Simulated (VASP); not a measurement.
# CrAgN2 (R3m) in VASP: single point with r2SCAN

Aim: the single point of CrAgN2 with r2SCAN.

Program: VASP 6.6.1. These are calculated values, not measurements. Logs are shortened: lines on timing, memory, paths and dates and some standing lists are left out, and cuts for length are marked.

## (1) The cell of the first run

The structure is trigonal, space group R3m (No. 160). The conventional cell has a = 3.045 Å, b = 3.045 Å, c = 17.880 Å, α = 90.00°, β = 90.00°, γ = 120.00°. Within 2.8 Å of Cr (site symmetry 3m) lie 6 N at 2.05 to 2.09 Å and 1 Ag at 2.77 Å. Within 2.9 Å of N (site symmetry 3m) lie 3 Cr at 2.09 Å and 3 Ag at 2.40 Å and 3 N at 2.81 Å. Within 2.7 Å of N (site symmetry 3m) lie 3 Cr at 2.05 Å and 1 Ag at 2.13 Å. Within 2.8 Å of Ag (site symmetry 3m) lie 4 N at 2.13 to 2.40 Å and 1 Cr at 2.77 Å.

## (2) Single point, r2SCAN

The input, POSCAR:

```
CrAgN2
1.0
    3.0447871000      0.0000000000      0.0000000000
   -1.5223935500      2.6368680700      0.0000000000
   -1.5223935500      0.8789560200      5.9600926900
Cr N Ag
1 2 1
Direct
    0.0000000000      0.0000000000      0.0000000000
    0.7300000000      0.2700000000      0.1900000000
    0.2740000000      0.7260000000      0.8220000000
    0.1550000000      0.8450000000      0.4650000000
```

The input, INCAR.step1:

```
PREC = Accurate ; ENCUT = 520
ISMEAR = -5 ; SIGMA = 0.0446
LREAL = False ; LASPH = True
NELM = 100 ; LMAXMIX = 4
NBANDS = 24 ; GGA = PE
ALGO = Normal ; EDIFF = 1E-4
LWAVE = True ; LCHARG = False
```

The input, INCAR.step2:

```
PREC = Accurate ; ENCUT = 520
EDIFF = 1E-6 ; ISMEAR = -1
SIGMA = 0.0446 ; LREAL = False
LASPH = True ; NELM = 100
ALGO = Normal ; ISIF = 2
LWAVE = False ; LCHARG = False
LMAXMIX = 4 ; METAGGA = R2SCAN
LMIXTAU = True ; LORBIT = 10
NBANDS = 24 ; ISTART = 1
```

The input, KPOINTS:

```
regular mesh
0
Gamma
  10 10 10
```

Potentials or basis: VASP PAW PBE potentials, release 64 (Cr_pv, N, Ag).

On the command line:

```
cat potpaw_PBE.64/Cr_pv/POTCAR potpaw_PBE.64/N/POTCAR potpaw_PBE.64/Ag/POTCAR > POTCAR
cp INCAR.step1 INCAR
mpirun -np 1 vasp_std > vasp.out
cp INCAR.step2 INCAR
mpirun -np 1 vasp_std > vasp.out
```

OUTCAR:

```text
PREC = Accurate
   ENCUT = 520
   EDIFF = 1E-6
   ISMEAR = -1
   LREAL = False
   LASPH = True
   NELM = 100
   ISIF = 2
   METAGGA = R2SCAN
   LORBIT = 10
   ISTART = 1

 ion  position               nearest neighbor table
   1  0.000  0.000  0.000-   3 2.05   3 2.05   3 2.05   2 2.09   2 2.09   2 2.09   4 2.77
   2  0.730  0.270  0.190-   1 2.09   1 2.09   1 2.09   4 2.40   4 2.40   4 2.40
   3  0.274  0.726  0.822-   1 2.05   1 2.05   1 2.05   4 2.13
   4  0.155  0.845  0.465-   3 2.13   2 2.40   2 2.40   2 2.40   1 2.77

  LATTYP: Found a trigonal (rhomboedric) cell.
 ALAT       =     6.2139327039
 COS(alpha) =     0.8799527866

  Lattice vectors:

 A1 = (   0.0000000000,  -1.7579120500,   5.9600926900)
 A2 = (   1.5223935500,   0.8789560200,   5.9600926900)
 A3 = (  -1.5223935500,   0.8789560200,   5.9600926900)

Analysis of symmetry for initial positions (statically):
=====================================================================
 Subroutine PRICEL returns:
 Original cell was already a primitive cell.

 Routine SETGRP: Setting up the symmetry group for a
 trigonal (rhombohedral) supercell.

 Subroutine GETGRP returns: Found  6 space group operations
 (whereof  6 operations were pure point group operations)
 out of a pool of 12 trial point group operations.

The static configuration has the point symmetry C_3v.

Analysis of symmetry for dynamics (positions and initial velocities):
=====================================================================
 Subroutine PRICEL returns:
 Original cell was already a primitive cell.

 Routine SETGRP: Setting up the symmetry group for a
 trigonal (rhombohedral) supercell.

 Subroutine GETGRP returns: Found  6 space group operations
 (whereof  6 operations were pure point group operations)
 out of a pool of 12 trial point group operations.

The dynamic configuration has the point symmetry C_3v.

 Subroutine INISYM returns: Found  6 space group operations
 (whereof  6 operations are pure point group operations),
 and found     1 'primitive' translations

----------------------------------------------------------------------------------------

                                     Primitive cell

  volume of cell :      47.8518

  direct lattice vectors                    reciprocal lattice vectors
     3.044787100  0.000000000  0.000000000     0.328430188  0.189618891  0.055927542
    -1.522393550  2.636868070  0.000000000     0.000000000  0.379237783 -0.055927542
    -1.522393550  0.878956020  5.960092690     0.000000000  0.000000000  0.167782626

  length of vectors
     3.044787100  3.044791510  6.213931982     0.383340061  0.383339518  0.167782626

  position of ions in fractional coordinates (direct lattice)
     0.000000000  0.000000000  0.000000000
     0.730000000  0.270000000  0.190000000
     0.274000000  0.726000000  0.822000000
     0.155000000  0.845000000  0.465000000

  ion indices of the primitive-cell ions
   primitive index   ion index
                 1           1
                 2           2
                 3           3
                 4           4

----------------------------------------------------------------------------------------

 KPOINTS: regular mesh

Automatic generation of k-mesh.
 Grid dimensions read from file:
 generate k-points for:   10   10   10

 Generating k-lattice:

  Cartesian coordinates                     Fractional coordinates (reciprocal lattice)
     0.032843019  0.018961889  0.005592754     0.100000000 -0.000000000 -0.000000000
     0.000000000  0.037923778 -0.005592754     0.000000000  0.100000000 -0.000000000
     0.000000000  0.000000000  0.016778263     0.000000000  0.000000000  0.100000000

  Length of vectors
     0.038334006  0.038333952  0.016778263

  Shift w.r.t. Gamma in fractional coordinates (k-lattice)
     0.000000000  0.000000000  0.000000000

 Subroutine IBZKPT returns following result:
 ===========================================

 Found    116 irreducible k-points:

 Following reciprocal coordinates:
            Coordinates               Weight
  0.000000  0.000000  0.000000      1.000000
  0.100000  0.000000  0.000000      6.000000
  0.200000  0.000000  0.000000      6.000000
  0.300000  0.000000  0.000000      6.000000
  0.400000  0.000000  0.000000      6.000000
  0.500000  0.000000  0.000000      3.000000
[... 16 lines left out ...]
  0.300000  0.300000  0.000000      6.000000
  0.400000  0.300000  0.000000     12.000000
 [... further k-points ...]
   k-points           NKPTS =    116   k-points in BZ     NKDIM =    116   number of bands    NBANDS=     24
   number of dos      NEDOS =    301   number of ions     NIONS =      4
   total plane-waves  NPLWV =  27648
   dimension x,y,z NGX =    24 NGY =   24 NGZ =   48
   dimension x,y,z NGXF=    48 NGYF=   48 NGZF=   96
   ions per type =               1   2   1
   NGX,Y,Z   is equivalent  to a cutoff of  13.10, 13.10, 12.84 a.u.
   NGXF,Y,Z  is equivalent  to a cutoff of  26.21, 26.21, 25.68 a.u.
 SYSTEM =  unknown system
   PREC   = accura    normal or accurate (medium, high low for compatibility)
   ISTART =      1    job   : 0-new  1-cont  2-samecut
   ICHARG =      0    charge: 1-file 2-atom 10-const
   ISPIN  =      1    spin polarized calculation?
   LNONCOLLINEAR =      F non collinear calculations
   LSORBIT =      F    spin-orbit coupling
   LASPH  =      T    aspherical Exc in radial PAW
   ENCUT  =  520.0 eV  38.22 Ry    6.18 a.u.   5.66  5.66 11.55*2*pi/ulx,y,z
   NELM   =    100;   NELMIN=  2; NELMDL=  0     # of ELM steps
   EDIFF  = 0.1E-05   stopping-criterion for ELM
   LREAL  =      F    real-space projection
   EDIFFG = 0.1E-04   stopping-criterion for IOM
   NSW    =      0    number of steps for IOM
   IBRION =     -1    ionic relax: 0-MD 1-quasi-New 2-CG
   NFREE  =      0    steps in history (QN), initial steepest desc. (CG)
   ISIF   =      2    stress and relaxation
   ISYM   =      2    0-nonsym 1-usesym 2-fastsym
   POTIM  = 0.5000    time-step for ionic-motion
   TEBEG  =    0.0;   TEEND  =   0.0 temperature during run
   PSTRESS=    0.0 pullay stress
   NELECT =      33.0000    total number of electrons
   NUPDOWN=      -1.0000    fix difference up-down
   EMIN   =  10.00;   EMAX   =-10.00  energy-range for DOS
   EFERMI =   0.00;   METHOD = LEGACY
   ISMEAR =    -1;   SIGMA  =   0.04  broadening in eV -4-tet -1-fermi 0-gaus
   EFERMI_NEDOS =   21; number of points for ismear=-14 and -15
   IALGO  =     38    algorithm
   IMIX   =      4    mixing-type and parameters
     AMIX     =   0.40;   BMIX     =  1.00
     AMIX_MAG =   1.60;   BMIX_MAG =  1.00
  volume/ion in A,a.u.               =      11.96        80.73
  Fermi-wavevector in a.u.,A,eV,Ry     =   1.446372  2.733247 28.463282  2.091992
  Thomas-Fermi vector in A             =   2.564448
   LORBIT       =     10    0 simple, 1 ext, 2 COOP (PROOUT), +10 PAW based schemes
   METAGGA = R2SCAN    functional components
   LHFCALC =     F    Hartree Fock is set to
   AEXX    =    0.0000 exact exchange contribution
   IVDW    =     0    specifies the selected vdW correction
   LEPSILON=     F    determine dielectric tensor
   LRPA    =     F    only Hartree local field effects (RPA)
 non-spin polarized calculation
  energy-cutoff  :      520.00
  volume of cell :       47.85
 maximum number of plane-waves:      1306
   NGX = 11   NGY = 11   NGZ = 23

 number of electron      33.0000008 magnetization

 Free energy of the ion-electron system (eV)
  ---------------------------------------------------
  ext. energy  EPLUGINS =         0.00000000
  ---------------------------------------------------
  free energy    TOTEN  =       -52.86910362 eV

  energy without entropy =      -52.82872712  energy(sigma->0) =      -52.84891537

 E-fermi :   6.5071     XC(G=0): -12.6630

 val. band max:        6.5069392100   @ k =  -0.4000   0.4000   0.1000
 cond. band min:       6.5073021933   @ k =   0.4000   0.5000   0.1000
 fundamental gap:      0.0003629833
 Fermi energy:         6.5070812060

 k-point     1 :       0.0000    0.0000    0.0000
  band No.  band energies     occupation
      1     -39.2416      2.00000
      2     -39.2415      2.00000
      3     -39.1193      2.00000
      4      -9.8881      2.00000
      5      -7.9529      2.00000
      6      -0.0855      2.00000
[... 16 lines left out ...]
     23      10.0601      0.00000
     24      15.2398      0.00000

 k-point     2 :       0.1000    0.0000    0.0000
  band No.  band energies     occupation
      1     -39.2541      2.00000
      2     -39.2444      2.00000
      3     -39.1172      2.00000
      4      -9.7548      2.00000
      5      -7.9467      2.00000
      6       0.0842      2.00000
[... 16 lines left out ...]
     23       9.9806      0.00000
     24      15.6689      0.00000

 k-point     3 :       0.2000    0.0000    0.0000
  band No.  band energies     occupation
      1     -39.2868      2.00000
      2     -39.2519      2.00000
      3     -39.1115      2.00000
      4      -9.3865      2.00000
      5      -7.9301      2.00000
      6       0.4861      2.00000
[... 16 lines left out ...]
     23      10.6319      0.00000
     24      16.4106      0.00000
[... 514 lines left out ...]
 k-point    23 :       0.3000    0.3000    0.0000
  band No.  band energies     occupation
      1     -39.3427      2.00000
      2     -39.3176      2.00000
      3     -39.0941      2.00000
      4      -8.0851      2.00000
      5      -7.8185      2.00000
      6       0.5603      2.00000
[... 16 lines left out ...]
     23      13.3933      0.00000
     24      14.7657      0.00000

 k-point    24 :       0.4000    0.3000    0.0000
  band No.  band energies     occupation
      1     -39.3426      2.00000
      2     -39.3177      2.00000
      3     -39.0941      2.00000
      4      -8.0836      2.00000
      5      -7.8176      2.00000
      6       0.4611      2.00000
[... 16 lines left out ...]
     23      12.9683      0.00000
     24      15.0063      0.00000

 [... further k-points ...]

------------------------ aborting loop because EDIFF is reached ----------------------------------------

  FORCE on cell =-STRESS in cart. coord.  units (eV):
  Direction    XX          YY          ZZ          XY          YZ          ZX
  --------------------------------------------------------------------------------------
  -------------------------------------------------------------------------------------
  Total       -8.1989181     -8.1989498     -3.4862087     -0.0000000      0.0000000      0.0000000
  in kB     -274.5167098   -274.5177701   -116.7254650     -0.0000000      0.0000001      0.0000000
  external PRESSURE =    -221.9199816 kB  Pullay stress =       0.0000000 kB

 VOLUME and BASIS-vectors are now :
 -----------------------------------------------------------------------------
  energy-cutoff  :      520.00
  volume of cell :       47.85
      direct lattice vectors                 reciprocal lattice vectors
     3.044787100  0.000000000  0.000000000     0.328430188  0.189618891  0.055927542
    -1.522393550  2.636868070  0.000000000     0.000000000  0.379237783 -0.055927542
    -1.522393550  0.878956020  5.960092690     0.000000000  0.000000000  0.167782626

 POSITION                                       TOTAL-FORCE (eV/Angst)
 -----------------------------------------------------------------------------------
      0.00000      0.00000      0.00000         0.000000     -0.000000      0.135624
      1.52239      0.87896      1.13242        -0.000000      0.000000     -1.842124
     -1.52239      2.63687      4.89920         0.000000     -0.000000      1.290570
     -1.52239      2.63687      2.77144         0.000000     -0.000000      0.415931
 -----------------------------------------------------------------------------------
    total drift:                               -0.000209      0.000125      0.002320

  FREE ENERGIE OF THE ION-ELECTRON SYSTEM (eV)
  ---------------------------------------------------
  free  energy   TOTEN  =       -52.8691036227 eV

  energy  without entropy=      -52.8287271187  energy(sigma->0) =      -52.84891537

 total charge

# of ion       s       p       d       tot
------------------------------------------
    1        0.691   6.357   3.933  10.982
    2        1.283   2.313   0.000   3.596
    3        1.282   2.327   0.000   3.609
    4        0.364   0.292   9.187   9.843
--------------------------------------------------
tot          3.620  11.289  13.120  28.030
```

Run time: 6.5 min. Hardware: 1 thread of Intel Xeon Platinum 8488C (Sapphire Rapids), shared host; peak memory 0.27 GiB.

What came out:

```yaml
Free_energy: -52.8691 eV
Pressure: -22.2 GPa
Largest_force: 1.842 eV/Å
Band_gap_on_the_k_mesh: zero (an odd number of electrons rules out a gap without spin polarisation)
Valence_electrons_inside_the_program's_atomic_spheres: Cr 10.98; N 3.60, 3.61; Ag 9.84
```

Forces on the atoms (eV/Å):
```
Cr   0.000  0.000  0.136
N    0.000  0.000 -1.842
N    0.000  0.000  1.291
Ag   0.000  0.000  0.416
```

Stress tensor (GPa, compression positive):
```
-27.45   0.00   0.00
  0.00 -27.45   0.00
  0.00   0.00 -11.67
```

Caveat: the cell stands under tension; the PAW data sets were made with another functional, which shifts forces and pressure a little; the run has no spin polarisation; tetrahedron occupations give inexact forces and stress in metals.
